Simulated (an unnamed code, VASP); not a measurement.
NiGe2: VASP beside the unnamed code

```
CELL_PARAMETERS angstrom
5.08778 0.00000 0.00000
0.00000 5.08778 0.00000
0.00000 0.00000 5.08778
ATOMIC_POSITIONS crystal
Ni 0.00000 0.00000 0.00000
Ni 0.50000 0.50000 0.50000
Ge 0.25000 0.25000 0.25000
Ge 0.75000 0.75000 0.25000
Ge 0.75000 0.25000 0.75000
Ge 0.25000 0.75000 0.75000
```

Alike in both runs: functional PBE; k mesh 8 × 8 × 8; no spin polarisation.

The unnamed code relaxed the structure, and its values are those at the end. VASP's run is a single point on that final structure, the one shown.

```csv
,VASP,unnamed code
version,VASP 6.6.1,unnamed code
potentials or method,"VASP PAW PBE potentials, release 64 (Ni, Ge_d)","scalar-relativistic, plane waves, PAW"
plane-wave cutoff (eV),600,420
occupations,tetrahedron,tetrahedron-uncorrected
valence electrons in the cell,76,92
```

```tsv
	VASP	unnamed code	unnamed code less VASP
gap on the k mesh at the Fermi level (eV)	none	none	-
pressure (GPa)	0.1	0.0	-0.13
```

A gap of «none» marks a metal or a gap that the smearing closes. VASP's potentials hold 76 valence electrons a cell and the unnamed code's 92, so a difference there can come from the potentials and not from the codes. The unnamed code's warnings: band table not solved further, forces under tetrahedra.

Run times:

- unnamed code: 64 s of wall time on 1 thread of an Arm Neoverse V1, started by `dft run input.yaml --threads 1 --pin off --max-ram 2560MiB --backend cpu --events-out ev --progress --plain --runs-dir out`.

Each run was timed once on a shared host, so it is rough. The unnamed code's time covers its whole relaxation, of 4 steps. The unnamed code was a development build. These times show the scale of the cost.
